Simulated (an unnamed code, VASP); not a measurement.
# P: VASP beside the unnamed code

```
CELL_PARAMETERS angstrom
4.43635 0.00000 0.00000
-2.21817 3.84199 0.00000
0.00000 0.00000 2.50961
ATOMIC_POSITIONS crystal
P 0.00000 0.00000 0.00000
P 0.33333 0.66667 0.50000
P 0.66667 0.33333 0.50000
```

Alike in both runs: task single point; functional LDA; k mesh 9 × 9 × 14; occupations fermi-dirac, width 0.1 eV; no spin polarisation.

|  | VASP | unnamed code |
| --- | --- | --- |
| version | VASP 6.6.1 | unnamed code |
| potentials or method | VASP PAW LDA potentials, release 64 (P), cutoff 520 eV | plane waves (420 eV) with PAW, scalar-relativistic |
| valence electrons in the cell | 15 | 15 |

The unnamed code gave:

| Property | Result |
| --- | --- |
| pressure (GPa) | -4.0 |
| traceless stress, the component that is largest in VASP (GPa) | -0.53 |

Problem. What did VASP give for the same quantities?

Solution. Pressure (GPa): -4.1; traceless stress, the component that is largest in VASP (GPa): -0.55.

LDA's correlation is that of Perdew and Zunger in VASP and of Perdew and Wang (1992) in the unnamed code.

How long it took:

|  | VASP | unnamed code |
| --- | --- | --- |
| wall time | not given | 1.5 s |
| run on | 1 core | 2 threads |
| processor | Intel Xeon Platinum 8375C (Ice Lake) | Intel Xeon 6975P-C (Granite Rapids) |
| launch command | `mpirun -np 1 vasp_std > vasp.out` | not recorded |

Each time is that of a single run on a shared host, so it is rough. A run may also have computed things that aren't shown. The unnamed code was a development build.
